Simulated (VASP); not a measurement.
Here is a VASP 6.6.1 calculation.

Contents of INCAR:

```
PREC = Accurate ; ENCUT = 520
EDIFF = 1E-6 ; ISMEAR = 0
SIGMA = 0.02 ; LREAL = Auto
LASPH = T ; NELM = 100
ALGO = Normal ; ISIF = 2
LWAVE = F ; LCHARG = T
GGA = PE ; LVHAR = T
NBANDS = 66 ; KPAR = 4
```

File KPOINTS:

```
Automatic mesh
0
Gamma
  7 7 5
```

The input POSCAR:

```
Si5C19
1.0
   -3.9617060000     -3.9462280000      0.0029050000
    0.0058240000      3.9374980000      3.9680510000
   -3.9415510000      3.9289780000     -3.9653550000
C Si
19 5
Direct
    0.5171792773      0.0131124024      0.9775288832
    0.8333412577      0.1744817774      0.6481994081
    0.6831809158      0.3541022354      0.3314761571
    0.1550003694      0.3254213866      0.3387440434
    0.5085395151      0.4960630189      0.0233958702
    0.9935144747      0.4927249964      0.0108736345
    0.6805115273      0.8236487930      0.3452416679
    0.1389339355      0.8171232122      0.3303576846
    0.3638105842      0.1845267121      0.9321667456
    0.8249601297      0.1770243923      0.8961779925
    0.6836198247      0.3254215202      0.5594678462
    0.1362887031      0.3213017296      0.5640006365
    0.5119378860      0.5014698028      0.2610659184
    0.9904189698      0.4941575594      0.2478482505
    0.3314905591      0.6576458731      0.9384061192
    0.8221690139      0.6347785128      0.9421049148
    0.6826273781      0.8611193980      0.5767321074
    0.1641230390      0.8299299702      0.5599131793
    0.9898850382      0.9909655452      0.2723697603
    0.0000337420      0.0008635244      0.0062074943
    0.3369060009      0.1715696104      0.6582219693
    0.8330333142      0.6628397080      0.6714591818
    0.3321797846      0.6647039551      0.6666649575
    0.5016864502      0.9972538270      0.2445125280
```

Potentials or basis: VASP PAW PBE potentials, release 64 (C, Si).

Command:

```bash
$ cat potpaw_PBE.64/C/POTCAR potpaw_PBE.64/Si/POTCAR > POTCAR
$ mpirun -np 4 vasp_std > vasp.out
```

Question: Estimate the largest force.

Answer: 0.039 eV/Å.

Question: Predict the band gap on the k mesh.

Answer: 1.13 eV.

Question: Predict the pressure.

Answer: -0.1 GPa.

Forces in eV/Å, atoms in the order of the input:
```
C   -0.017 -0.011 -0.013
C   -0.017  0.015 -0.005
C   -0.003 -0.004  0.002
C    0.029 -0.021  0.014
C    0.007  0.012  0.002
C    0.000 -0.016 -0.006
C    0.013  0.020  0.010
C   -0.016 -0.018  0.019
C    0.029 -0.015  0.004
C   -0.013  0.000  0.004
C    0.010  0.000 -0.007
C   -0.024 -0.006 -0.011
C   -0.004  0.003  0.023
C   -0.003 -0.005 -0.002
C    0.015  0.010  0.000
C    0.013 -0.003  0.022
C    0.008  0.009 -0.034
C   -0.016  0.012 -0.014
C    0.012 -0.011  0.012
Si  -0.010  0.007  0.012
Si  -0.012  0.018 -0.004
Si   0.008  0.020 -0.020
Si  -0.014 -0.002 -0.005
Si   0.007 -0.014 -0.004
```

A k mesh can miss the band edges.

The PBE single point behind this (24 atoms in its input) needed 9 min of wall time on 4 MPI ranks of Intel Xeon Platinum 8259CL (Skylake/Cascade Lake). The host was shared, so the time is rough.
